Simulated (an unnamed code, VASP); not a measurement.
Two plane-wave programs on Sn4F

```xyz
5
Lattice="-3.1874 3.1874 3.1874 3.1874 -3.1874 3.1874 3.1874 3.1874 -3.1874" Properties=species:S:1:pos:R:3 pbc="T T T"
Sn    1.5937    1.5937   -1.5937
Sn   -1.5937    1.5937    1.5937
Sn    1.5937   -1.5937    1.5937
Sn    1.5937    1.5937    1.5937
F     0.0000    0.0000    0.0000
```

Change from the starting cell: species swapped into the Hg4Pt type (Im-3m, No. 229).

Alike in both runs: functional PBE; k mesh 8 × 8 × 8; occupations gaussian, width 0.1 eV; no spin polarisation.

The unnamed code relaxed the structure, and its values are those at the end. VASP's run is a single point on that final structure, the one shown.

|  | VASP | unnamed code |
| --- | --- | --- |
| version | VASP 6.6.1 | unnamed code |
| potentials or method | VASP PAW PBE potentials, release 64 (Sn_d, F) | scalar-relativistic, plane waves, PAW |
| plane-wave cutoff (eV) | 520 | 420 |
| valence electrons in the cell | 63 | 63 |

VASP gave:

| Property | Result |
| --- | --- |
| gap on the k mesh at the Fermi level (eV) | none |
| pressure (GPa) | -0.1 |

Task: Which values does the unnamed code return?

Result: gap on the k mesh at the Fermi level (eV): none; pressure (GPa): 0.0.

A gap of «none» marks a metal or a gap that the smearing closes. The functional is the same, so the differences come from potentials, cutoffs and numerics.

How long it took:

|  | unnamed code | VASP |
| --- | --- | --- |
| wall time | 41 s | not given |
| run on | 1 thread | 1 core |
| processor | Intel Xeon at 2.7 GHz | Intel Xeon 6975P-C (Granite Rapids) |
| launch command | `dft run input.yaml --threads 1 --pin off --max-ram 2560MiB --backend cpu --events-out ev --progress --plain --runs-dir out` | `mpirun -np 1 vasp_std > vasp.out` |

Each run was timed once on a shared host, so it is rough. The unnamed code's time covers its whole relaxation, of 4 steps. The unnamed code was a development build.
